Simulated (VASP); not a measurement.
# BaF2 (Fm-3m) in VASP: further runs, part 2 of 2

VASP 6.6.1. Earlier steps stand in the parts before.

## Step 3: Elastic constants, PBEsol

This run uses another cell than the first one, of 19.27 Å³/atom.

INCAR

```
SYSTEM = BaF2
  ALGO = Normal
  EDIFF = 1E-8
  ENCUT = 600
  GGA = PS
  GGA_COMPAT = .FALSE.
  IBRION = 6
  ISIF = 3
  ISMEAR = 0
  LASPH = .TRUE.
  LCHARG = .TRUE.
  LREAL = .FALSE.
  LWAVE = .FALSE.
  NELM = 120
  NFREE = 2
  NSW = 1
  POTIM = 0.015
  PREC = Accurate
  SIGMA = 0.01
```

KPOINTS

```
k-points
0
G
  6 6 6
  0 0 0
```

POSCAR

```
BaF2
1.0
    0.0000000000      3.0688948143      3.0688948143
    3.0688948143      0.0000000000      3.0688948143
    3.0688948143      3.0688948143      0.0000000000
Ba F
1 2
Direct
    0.0000000000      0.0000000000      0.0000000000
    0.2500000000      0.2500000000      0.2500000000
    0.7500000000      0.7500000000      0.7500000000
```

Potentials or basis: VASP PAW PBE potentials, release 64 (Ba_sv, F).

The run is started by

```bash
cat potpaw_PBE.64/Ba_sv/POTCAR potpaw_PBE.64/F/POTCAR > POTCAR
mpirun -np 1 vasp_std > vasp.out
```

OUTCAR:

```text
SYSTEM = BaF2
   EDIFF = 1E-8
   ENCUT = 600
   GGA = PS
   IBRION = 6
   ISIF = 3
   ISMEAR = 0
   LASPH = .TRUE.
   LREAL = .FALSE.
   NELM = 120
   NFREE = 2
   NSW = 1
   POTIM = 0.015
   PREC = Accurate

 ion  position               nearest neighbor table
   1  0.000  0.000  0.000-   3 2.66   3 2.66   3 2.66   2 2.66   3 2.66   2 2.66   2 2.66   2 2.66

   2  0.250  0.250  0.250-   1 2.66   1 2.66   1 2.66   1 2.66
   3  0.750  0.750  0.750-   1 2.66   1 2.66   1 2.66   1 2.66

  LATTYP: Found a face centered cubic cell.
 ALAT       =     6.1377896286

  Lattice vectors:

 A1 = (   0.0000000000,   3.0688948143,   3.0688948143)
 A2 = (   3.0688948143,   0.0000000000,   3.0688948143)
 A3 = (   3.0688948143,   3.0688948143,   0.0000000000)

Analysis of symmetry for initial positions (statically):
=====================================================================
 Subroutine PRICEL returns:
 Original cell was already a primitive cell.

 Routine SETGRP: Setting up the symmetry group for a
 face centered cubic supercell.

 Subroutine GETGRP returns: Found 48 space group operations
 (whereof 48 operations were pure point group operations)
 out of a pool of 48 trial point group operations.

The static configuration has the point symmetry O_h .

Analysis of symmetry for dynamics (positions and initial velocities):
=====================================================================
 Subroutine PRICEL returns:
 Original cell was already a primitive cell.

 Routine SETGRP: Setting up the symmetry group for a
 face centered cubic supercell.

 Subroutine GETGRP returns: Found 48 space group operations
 (whereof 48 operations were pure point group operations)
 out of a pool of 48 trial point group operations.

The dynamic configuration has the point symmetry O_h .

 Subroutine INISYM returns: Found 48 space group operations
 (whereof 48 operations are pure point group operations),
 and found     1 'primitive' translations

----------------------------------------------------------------------------------------

                                     Primitive cell

  volume of cell :      57.8064

  direct lattice vectors                    reciprocal lattice vectors
     0.000000000  3.068894814  3.068894814    -0.162925102  0.162925102  0.162925102
     3.068894814  0.000000000  3.068894814     0.162925102 -0.162925102  0.162925102
     3.068894814  3.068894814  0.000000000     0.162925102  0.162925102 -0.162925102

  length of vectors
     4.340072668  4.340072668  4.340072668     0.282194554  0.282194554  0.282194554

  position of ions in fractional coordinates (direct lattice)
     0.000000000  0.000000000  0.000000000
     0.250000000  0.250000000  0.250000000
[... 228 lines left out ...]

[... ionic steps 4 to 14 ...]

--------------------------------------- Ionic step       15  -------------------------------------------

 number of electron      23.9999988 magnetization

------------------------ aborting loop because EDIFF is reached ----------------------------------------
[... 69 lines left out ...]
--------------------------------------- Ionic step       17  -------------------------------------------

 number of electron      23.9999993 magnetization

 Free energy of the ion-electron system (eV)
  ---------------------------------------------------
  ext. energy  EPLUGINS =         0.00000000
  ---------------------------------------------------
  free energy    TOTEN  =       -17.63878605 eV

  energy without entropy =      -17.63878605  energy(sigma->0) =      -17.63878605

 E-fermi :  -2.0209     XC(G=0):  -9.0581

 val. band max:       -2.0824173708   @ k =   0.0000  -0.1667   0.1667
 cond. band min:       4.6873277221   @ k =   0.0000   0.0000   0.0000
 fundamental gap:      6.7697450930
 Fermi energy:        -2.0208824247

 k-point     1 :       0.0000    0.0000    0.0000
  band No.  band energies     occupation
      1     -25.0736      2.00000
      2     -20.9233      2.00000
      3     -20.8365      2.00000
      4      -9.8582      2.00000
      5      -9.8551      2.00000
      6      -9.8525      2.00000
[... 433 lines left out ...]
      3     -21.0503      2.00000
      4     -10.1174      2.00000
      5     -10.1147      2.00000
      6      -9.9407      2.00000
[... 8 lines left out ...]
     15       7.4460      0.00000
     16       8.3611      0.00000

 [... further k-points ...]
[... 5 lines left out ...]
  --------------------------------------------------------------------------------------
  -------------------------------------------------------------------------------------
  Total        0.4379150      0.4379096      0.4379096      0.0000000      0.0515977      0.0000000
  in kB       12.1373645     12.1372151     12.1372151      0.0000000      1.4300961      0.0000000
  external PRESSURE =      12.1372649 kB  Pullay stress =       0.0000000 kB
[... 18 lines left out ...]
  FREE ENERGIE OF THE ION-ELECTRON SYSTEM (eV)
  ---------------------------------------------------
  free  energy   TOTEN  =       -17.6387860527 eV

  energy  without entropy=      -17.6387860527  energy(sigma->0) =      -17.63878605

 INTERNAL STRAIN TENSORS FROM STRAINED CELLS
 ============================================

 INTERNAL STRAIN TENSOR FOR ION    1 for displacements in x,y,z  (eV/Angst):
          X           Y           Z          XY          YZ          ZX
  --------------------------------------------------------------------------------
  x     0.00000    -0.00000    -0.00000     0.00000     0.00000    -0.00000
  y    -0.00000    -0.00000     0.00000    -0.00000     0.00000     0.00000
  z     0.00000    -0.00000     0.00000    -0.00000     0.00000     0.00000

 INTERNAL STRAIN TENSORS FROM DISPLACED ATOMS
 ============================================

 INTERNAL STRAIN TENSOR FOR ION    1 for displacements in x,y,z  (eV/Angst):
          X           Y           Z          XY          YZ          ZX
  --------------------------------------------------------------------------------
  x     0.00000     0.00000     0.00000     0.00000     0.00000     0.00000
  y     0.00000     0.00000     0.00000     0.00000     0.00000     0.00000
  z     0.00000     0.00000     0.00000     0.00000     0.00000     0.00000

 INTERNAL STRAIN TENSOR FOR ION    3 for displacements in x,y,z  (eV/Angst):
          X           Y           Z          XY          YZ          ZX
  --------------------------------------------------------------------------------
  x     0.00000     0.00000     0.00000    -0.00000     3.43654     0.00000
  y     0.00000     0.00000     0.00000     0.00000    -0.00000     3.43654
  z     0.00000     0.00000     0.00000     3.43654     0.00000    -0.00000

 Eigenvectors and eigenvalues of the dynamical matrix
 ----------------------------------------------------

   1 f  =    7.650274 THz    48.068088 2PiTHz  255.185666 cm-1    31.638976 meV
             X         Y         Z           dx          dy          dz
      0.000000  0.000000  0.000000    -0.000000    0.000000    0.000000
      1.534447  1.534447  1.534447     0.004891    0.073192   -0.703292
      4.603342  4.603342  4.603342    -0.004891   -0.073192    0.703292
[... 43 lines left out ...]
   9 f/i=    0.003914 THz     0.024591 2PiTHz    0.130549 cm-1     0.016186 meV
             X         Y         Z           dx          dy          dz
      0.000000  0.000000  0.000000     0.089957    0.113876   -0.872738
      1.534447  1.534447  1.534447     0.033513    0.042424   -0.325133
      4.603342  4.603342  4.603342     0.033513    0.042424   -0.325133

--------------------------------------------------------------------------------------------------------

 ELASTIC MODULI CONTR FROM IONIC RELAXATION (kBar)
 Direction    XX          YY          ZZ          XY          YZ          ZX
 --------------------------------------------------------------------------------
 XX           0.0000      0.0000      0.0000      0.0000      0.0000      0.0000
 YY           0.0000      0.0000      0.0000      0.0000      0.0000      0.0000
 ZZ           0.0000      0.0000      0.0000      0.0000      0.0000      0.0000
 XY           0.0000      0.0000      0.0000   -143.8954      0.0000     -0.0000
 YZ           0.0000      0.0000      0.0000      0.0000   -143.8954     -0.0000
 ZX           0.0000      0.0000      0.0000     -0.0000     -0.0000   -143.8954
 --------------------------------------------------------------------------------

 TOTAL ELASTIC MODULI (kBar)
 Direction    XX          YY          ZZ          XY          YZ          ZX
 --------------------------------------------------------------------------------
 XX         978.8301    492.3793    492.3793      0.0000      0.0000     -0.0000
 YY         492.3793    978.8301    492.3793      0.0000     -0.0000      0.0000
 ZZ         492.3793    492.3793    978.8301      0.0000      0.0000      0.0000
 XY           0.0000      0.0000      0.0000    266.0781      0.0000     -0.0000
 YZ           0.0000     -0.0000      0.0000      0.0000    266.0781     -0.0000
 ZX          -0.0000      0.0000      0.0000     -0.0000     -0.0000    266.0781
 --------------------------------------------------------------------------------
```

OSZICAR:

```text
N       E                     dE             d eps       ncg     rms          rms(c)
DAV:   1     0.176651961423E+03    0.17665E+03   -0.14327E+04   512   0.157E+03
DAV:   2    -0.115086422813E+02   -0.18816E+03   -0.18319E+03   664   0.307E+02
DAV:   3    -0.190078871554E+02   -0.74992E+01   -0.74896E+01   720   0.720E+01
[... 205 lines left out ...]
DAV:   6    -0.176387861646E+02   -0.47149E-06   -0.16901E-06  1672   0.137E-02    0.464E-03
DAV:   7    -0.176387860102E+02    0.15443E-06   -0.18311E-06  1720   0.148E-02    0.105E-03
DAV:   8    -0.176387860436E+02   -0.33451E-07   -0.31545E-07  1800   0.529E-03    0.782E-04
DAV:   9    -0.176387860549E+02   -0.11250E-07   -0.27536E-08  1600   0.138E-03    0.437E-04
DAV:  10    -0.176387860527E+02    0.22023E-08   -0.15145E-08  1288   0.152E-03
  17 F= -.17638786E+02 E0= -.17638786E+02  d E =-.666606E-20
```

stdout:

```text
POSCAR found type information on POSCAR BaF
 POSCAR found :  2 types and       3 ions
 scaLAPACK will be used
 -----------------------------------------------------------------------------
|                                                                             |
|                                                                             |
|     You enforced a specific xc type in the INCAR file but a different       |
|     I HOPE YOU KNOW WHAT YOU ARE DOING!                                     |
[... 32 lines left out ...]
 Finite differences progress:
 bond charge predicted
 Finite differences progress:
 bond charge predicted
 Finite differences progress:
 bond charge predicted
 Finite differences progress:
 bond charge predicted
 Finite differences progress:
 bond charge predicted
 Finite differences progress:
 bond charge predicted
 Finite differences progress:
```

Run time: 10 min. Hardware: 1 thread of Oxide Virtual Turin-like, shared host; peak memory 0.27 GiB.

What came out:

- Elastic constants C11, C12, C44: 99, 50, 27 GPa
- Voigt bulk modulus: 67 GPa
- Highest phonon frequency at Γ, LO-TO splitting left out: 255 cm⁻¹

Phonon frequencies in cm⁻¹ (negative: imaginary):
| q point | frequencies |
| --- | --- |
| (0.000, 0.000, 0.000) | 0 0 0 196 196 196 255 255 255 |

Elastic tensor in Voigt notation (GPa, in the Cartesian axes of the cell as first typed):
```
99 50 50  0  0  0
50 99 50  0  0  0
50 50 99  0  0  0
 0  0  0 27  0  0
 0  0  0  0 27  0
 0  0  0  0  0 27
```

Clamped-ion elastic tensor (GPa):
```
99 50 50  0  0  0
50 99 50  0  0  0
50 50 99  0  0  0
 0  0  0 41  0  0
 0  0  0  0 41  0
 0  0  0  0  0 41
```

On the elastic constants: the cell is under a pressure of 1.2 GPa, the mean of the first three numbers on OUTCAR's first "in kB" line. That line isn't among those quoted here. With IBRION = 6, VASP's tables follow a convention in which the nine constants of the upper-left block (C11, C12, …, C33) lack the cell's pressure, while stability, moduli and sound speeds follow from the slopes of stress against strain, which include it. So 1.2 GPa was added to those nine, and the others, such as C44, are unchanged. That makes C11 99 GPa in place of 98, and the Voigt bulk modulus 67 GPa in place of 65. The table in the OUTCAR excerpt is as VASP printed it.

Caveat: the cell is under stress, which shifts elastic constants; the PAW data sets were made with another functional, which shifts forces and pressure a little; spin-orbit coupling is left out, which moves the levels of the heavy elements.
